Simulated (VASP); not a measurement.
Wanted: the native input for a VASP 6.6.1 run.

```yaml
Task: single point
Functional: PBEsol
Potentials_or_basis: VASP PAW PBE potentials, release 64 (Hg, Pd)
Cutoff: 520 eV
k_mesh: 14 × 14 × 12
Occupations: gaussian, width 0.1 eV
Spin: no spin polarisation
Dipole_correction: no
k_mesh_for_the_DOS: 21 × 21 × 18
Occupations_for_the_DOS: tetrahedron
Further_INCAR_settings: ALGO = Fast; EDIFF = 1e-07
```

The system is HgPd.

```
Hg Pd
1.0
     3.00953    0.00000    0.00000
     0.00000    3.00953    0.00000
     0.00000    0.00000    3.74221
Hg Pd
1 1
Cartesian
  0.0000 0.0000 0.0000
  1.5048 1.5048 1.8711
```

The input as run:

POSCAR

```
HgPd
1.0
    3.0095324387      0.0000000000      0.0000000000
    0.0000000000      3.0095324387      0.0000000000
    0.0000000000      0.0000000000      3.7422062601
Hg Pd
1 1
Direct
    0.0000000000      0.0000000000      0.0000000000
    0.5000000000      0.5000000000      0.5000000000
```

INCAR.step1

```
SYSTEM = HgPd
PREC     = Accurate       ! precision mode
ENCUT    = 520            ! plane-wave cutoff, eV
EDIFF    = 1E-7           ! SCF threshold, eV
ISMEAR   = 0              ! smearing method
SIGMA    = 0.1            ! smearing width, eV
LREAL    = .FALSE.        ! projectors in reciprocal space
LASPH    = .TRUE.         ! aspherical terms in the spheres
NELM     = 60             ! most SCF steps
ALGO     = Fast           ! electronic algorithm
ISIF     = 2              ! what is computed and relaxed
LWAVE    = .FALSE.        ! write WAVECAR
LCHARG   = .TRUE.         ! write CHGCAR
LMAXMIX  = 4              ! l up to which the mixer works
GGA      = PS             ! functional
NBANDS   = 18             ! bands
```

KPOINTS.step1

```
Automatic mesh
0
G
  14 14 12
  0 0 0
```

INCAR.step2

```
SYSTEM = HgPd
PREC     = Accurate       ! precision mode
ENCUT    = 520            ! plane-wave cutoff, eV
EDIFF    = 1E-7           ! SCF threshold, eV
ISMEAR   = -5             ! smearing method
SIGMA    = 0.1            ! smearing width, eV
LREAL    = .FALSE.        ! projectors in reciprocal space
LASPH    = .TRUE.         ! aspherical terms in the spheres
NELM     = 60             ! most SCF steps
ALGO     = Fast           ! electronic algorithm
ISIF     = 2              ! what is computed and relaxed
LWAVE    = .FALSE.        ! write WAVECAR
LCHARG   = .FALSE.        ! write CHGCAR
LMAXMIX  = 4              ! l up to which the mixer works
GGA      = PS             ! functional
LORBIT   = 11             ! projections on sites
NEDOS    = 2001           ! points of the DOS
ICHARG   = 11             ! starting density
```

KPOINTS.step2

```
Automatic mesh
0
G
  21 21 18
  0 0 0
```

Potentials or basis: VASP PAW PBE potentials, release 64 (Hg, Pd).

Launch:

```bash
$ cat potpaw_PBE.64/Hg/POTCAR potpaw_PBE.64/Pd/POTCAR > POTCAR
$ cp INCAR.step1 INCAR
$ cp KPOINTS.step1 KPOINTS
$ mpirun -np 1 vasp_std > vasp.out
$ cp INCAR.step2 INCAR
$ cp KPOINTS.step2 KPOINTS
$ mpirun -np 1 vasp_std > vasp.out
```

It gave:

```
Valence electrons inside the program's atomic spheres : Hg 10.56; Pd 9.39
```

Run time: 96 s on 1 thread of Intel(R) Xeon(R) 6975P-C (Granite Rapids), with other jobs on the host, peak memory 0.48 GiB.
